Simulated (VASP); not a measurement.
## CaF2: single point with PBE

CaF2:

```xyz
12
Lattice="5.5211 0.0000 0.0000 0.0000 5.5211 0.0000 0.0000 0.0000 5.5211" Properties=species:S:1:pos:R:3 pbc="T T T"
Ca   -0.2374   -1.0129    0.6121
Ca    2.3657    2.0240    0.3832
Ca    2.7020   -0.5719    3.3200
Ca   -0.1247    2.1877    3.4196
F     1.1003    0.7316    1.6028
F     4.2857    4.1276    4.5498
F     3.1736    4.3303    0.6511
F     1.2920    0.5350    4.5755
F     4.0247    1.0738    4.5565
F     1.2952    3.4696    2.3239
F     0.8067    3.0553    5.0852
F     4.0728    0.3590    1.9057
```

```
Program             : VASP 6.6.1
Task                : single point
Functional          : PBE
Potentials or basis : VASP PAW PBE potentials, release 64 (Ca_sv, F)
Cutoff              : 520 eV
k mesh              : 2 × 2 × 2
Occupations         : fermi-dirac, width 0.24 eV
Spin                : no spin polarisation
```

| Property | Result |
| --- | --- |
| Pressure | 11.9 GPa |
| Largest force | 7.250 eV/Å |
| Band gap on the k mesh | 3.60 eV |

Forces in eV/Å, atoms in the order of the input:
```
Ca   2.004  3.289  3.068
Ca   1.647 -1.006  1.137
Ca  -0.431  0.696 -0.540
Ca   0.130 -1.516 -0.930
F    0.128  0.289  1.058
F    0.084 -2.340 -6.861
F   -3.071 -2.092  2.532
F   -0.412  0.137 -0.652
F   -0.995  0.615  0.488
F   -0.276 -0.268 -0.082
F    0.759 -0.124 -0.504
F    0.433  2.320  1.288
```

Stress tensor (GPa, compression positive):
```
13.81  0.13 -1.23
 0.13  6.17  2.35
-1.23  2.35 15.85
```

Levels at points of the mesh, in eV from the valence-band top:
| k point | band 46 | band 47 | band 48 | band 49 | band 50 | band 51 |
| --- | --- | --- | --- | --- | --- | --- |
| (0.00, 0.00, 0.00) | -1.54 | -0.79 | 0.00 | 3.60 | 5.67 | 6.43 |
| (0.50, 0.00, 0.00) | -1.57 | -0.91 | -0.01 | 4.38 | 5.44 | 6.46 |
| (0.00, 0.50, 0.00) | -1.51 | -0.86 | -0.02 | 4.33 | 5.76 | 6.40 |
| (0.00, 0.00, 0.50) | -1.49 | -0.80 | -0.10 | 4.22 | 5.47 | 6.48 |
| (0.50, 0.50, 0.00) | -1.51 | -0.86 | 0.00 | 4.63 | 5.89 | 6.29 |
| (0.00, 0.50, 0.50) | -1.47 | -0.85 | -0.07 | 4.42 | 5.93 | 6.62 |
| (0.50, 0.00, 0.50) | -1.56 | -0.84 | -0.04 | 4.48 | 5.74 | 6.45 |
| (0.50, 0.50, 0.50) | -1.51 | -0.87 | -0.02 | 4.67 | 6.21 | 6.53 |

Wall time 66 s on 1 thread of AMD EPYC 9R45 96-Core Processor (Zen 5), on a shared host, peak memory 0.25 GiB.

Caveat: the k points lie up to 0.57 Å⁻¹ apart; forces of over 1 eV/Å act on the atoms, so gaps and moduli don't describe the material at rest.
